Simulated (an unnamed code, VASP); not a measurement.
# One calculation of HfO2, two programs

```
Hf O
1.0
     5.25403    0.00000    0.00000
     0.00000    5.03791    0.00000
     0.00000    0.00000    5.06602
Hf O
4 8
Cartesian
  5.0806 3.6904 3.7561
  2.8004 3.6904 1.2231
  2.4536 1.3475 3.7561
  0.1734 1.3475 1.2231
  3.3212 4.6784 4.4544
  4.5598 4.6784 1.9214
  1.2292 2.7199 2.4940
  1.3978 2.7199 5.0270
  4.0249 2.3180 5.0270
  3.8562 2.3180 2.4940
  0.6942 0.3595 4.4544
  1.9328 0.3595 1.9214
```

Alike in both runs: task single point; functional PBEsol; dispersion D3(BJ); k mesh 5 × 6 × 5; occupations fermi-dirac, width 0.05 eV; no spin polarisation.

|  | VASP | unnamed code |
| --- | --- | --- |
| version | VASP 6.6.1 | unnamed code |
| potentials or method | VASP PAW PBE potentials, release 64 (Hf_pv, O) | unnamed-code PAW |
| plane-wave cutoff (eV) | 520 | 420 |
| valence electrons in the cell | 88 | 152 |

The unnamed code gave:

* gap on the k mesh at the Fermi level (eV): 4.31
* least direct gap on the mesh (eV): 4.52
* pressure (GPa): -6.6
* traceless stress, the component that is largest in VASP (GPa): 0.05
* rms of the force components (eV/Å): 0.036

Question: Estimate VASP's values.

Answer: gap on the k mesh at the Fermi level (eV): 4.27; least direct gap on the mesh (eV): 4.49; pressure (GPa): -9.6; traceless stress, the component that is largest in VASP (GPa): 0.12; rms of the force components (eV/Å): 0.045.

VASP's potentials were made for PBE, not for PBEsol. Atom by atom the forces differ by 0.027 eV/Å (rms over components). VASP's potentials hold 88 valence electrons a cell and the unnamed code's 152, so a difference there can come from the potentials and not from the codes.

Spin-orbit coupling is off throughout. Noted on the unnamed code's run: odd divisions of the mesh miss points on the zone boundary, where band edges often lie, so the gap on the mesh can be too wide.

Run times:

- unnamed code: 33 s of wall time on 2 threads of an Arm Neoverse V2, started by `dft run input.yaml --threads 2 --pin off --max-ram 5120MiB --backend cpu --events-out ev --progress --plain --runs-dir out`.

Each time is that of a single run on a shared host, so it is rough. A time includes anything else that the run computed. The unnamed code was a development build.
